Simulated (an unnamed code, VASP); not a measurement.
Ba3OsPd: VASP beside the unnamed code

```
CELL_PARAMETERS angstrom
8.88203 0.00000 0.00000
-4.44101 7.69206 0.00000
0.00000 0.00000 4.92380
ATOMIC_POSITIONS crystal
Ba 0.19864 0.39728 0.25000
Ba 0.80136 0.19864 0.75000
Ba 0.80136 0.60272 0.75000
Ba 0.19864 0.80136 0.25000
Ba 0.60272 0.80136 0.25000
Ba 0.39728 0.19864 0.75000
Pd 0.00000 0.00000 0.50000
Pd 0.00000 0.00000 0.00000
Os 0.33333 0.66667 0.75000
Os 0.66667 0.33333 0.25000
```

Alike in both runs: functional PBE; k mesh 3 × 3 × 4; occupations gaussian, width 0.1 eV; no spin polarisation.

The unnamed code relaxed the structure, and its values are those at the end. VASP's run is a single point on that final structure, the one shown.

|  | VASP | unnamed code |
| --- | --- | --- |
| version | VASP 6.6.1 | unnamed code |
| potentials or method | VASP PAW PBE potentials, release 64 (Ba_sv, Pd, Os) | scalar-relativistic, plane waves, PAW |
| plane-wave cutoff (eV) | 520 | 420 |
| valence electrons in the cell | 96 | 128 |

|  | VASP | unnamed code | unnamed code less VASP |
| --- | --- | --- | --- |
| gap on the k mesh at the Fermi level (eV) | none | none | - |
| pressure (GPa) | 0.9 | 0.0 | -0.91 |
| rms of the force components (eV/Å) | 0.063 | 0.016 | -0.0474 |

A gap of «none» marks a metal or a gap that the smearing closes. The functional is the same, so the differences come from potentials, cutoffs and numerics. VASP's potentials hold 96 valence electrons a cell and the unnamed code's 128, so a difference there can come from the potentials and not from the codes.

Neither program's run includes spin-orbit coupling.

Run times:

|  | VASP | unnamed code |
| --- | --- | --- |
| wall time | not given | 224 s |
| run on | 1 core | 1 thread |
| processor | AMD EPYC 9R45 (Zen 5) | Arm Neoverse V2 |
| launch command | `mpirun -np 1 vasp_std > vasp.out` | `dft run input.yaml --threads 1 --pin off --max-ram 2560MiB --backend cpu --events-out ev --progress --plain --runs-dir out` |

Each run was timed once on a shared host, so it is rough. The unnamed code's time covers its whole relaxation, of 14 steps. The unnamed code was a development build. These times show the scale of the cost.
